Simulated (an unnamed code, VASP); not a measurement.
**One calculation of MnS, two programs**

The input INCAR:

```
PREC = Accurate
ENCUT = 680
EDIFF = 1E-6
ISMEAR = 1
SIGMA = 0.1
LREAL = False
LASPH = True
NELM = 200
ALGO = Normal
ISIF = 2
LWAVE = False
LCHARG = False
ISPIN = 2
MAGMOM = 5.2 0
LORBIT = 11
LMAXMIX = 4
LDAU = True
LDAUTYPE = 1
LDAUL = 2 -1
LDAUU = 2.9 0
LDAUJ = 0.9 0
LDAUPRINT = 1
GGA = PS
NBANDS = 22
GGA_COMPAT = False
```

The input KPOINTS:

```
regular mesh
0
Gamma
  7 6 7
```

POSCAR

```
MnS
1.0
    3.0095500000      0.0539100000     -0.0023200000
    0.0539100000      3.0596700000      0.0029700000
   -0.0023200000      0.0029700000      3.0339900000
Mn S
1 1
Direct
    0.4919700000      0.4549900000      0.4945000000
    0.9984976140      0.0274528670      0.0065251979
```

Input for the unnamed code:

```yaml
crystal:
  lattice:
    - [3.00955, 0.05391, -0.00232]
    - [0.05391, 3.05967, 0.00297]
    - [-0.00232, 0.00297, 3.03399]
  atoms:
    - { symbol: Mn, position: [0.49197, 0.45499, 0.4945], spin: 5.2 }
    - { symbol: S, position: [0.9984976139950563, 0.027452867005850336, 0.006525197891048142] }
basis:
  ecutwfc: 540.0
  xc_grid: 2
kpoints:
  mp_grid:
    grid: [7, 6, 7]
hamiltonian:
  xc: pbesol
  hubbard:
    - { species: Mn, l: d, u: 2.9, j: 0.9 }
magnetization:
  spin_polarized: true
scf:
  convergence:
    dr2_threshold: 1.0e-09
  mixing:
    algorithm: msr1
    preconditioner: kerker
  occupations:
    method: methfessel_paxton
    width: 0.1
  eigensolver:
    kind: davidson
    full_accuracy: true
output:
  forces: true
  stress: true
```

Alike in both runs: task single point; functional PBEsol; k mesh 7 × 6 × 7; occupations methfessel-paxton of order 1, width 0.1 eV; collinear spin; Hubbard terms Mn d U = 2.9 eV, J = 0.9 eV.

```csv
,VASP,unnamed code
version,VASP 6.6.1,unnamed code
potentials or method,"VASP PAW PBE potentials, release 64 (Mn_sv, S), cutoff 680 eV","plane waves, PAW"
valence electrons in the cell,21,21
```

|  | VASP | unnamed code | unnamed code less VASP |
| --- | --- | --- | --- |
| pressure (GPa) | 7.5 | 10.4 | +2.85 |
| traceless stress, the component that is largest in VASP (GPa) | -0.98 | -0.63 | +0.345 |
| rms of the force components (eV/Å) | 0.169 | 0.197 | +0.0287 |
| net moment per atom (μB) | 1.98 | 2.03 | +0.049 |
| size of the moment on the site where the two differ most (μB) | 3.75 | 3.82 | +0.072 |

VASP's potentials were made for PBE, not for PBEsol. Site moments also hang on the region over which each program counts them. The programs project onto different local orbitals, so the same U acts differently, and such runs can settle in different states. Atom by atom the forces differ by 0.031 eV/Å (rms over components). The unnamed code's warnings: filled band counts differ across k points, stability check not made, stress scf threshold loose.
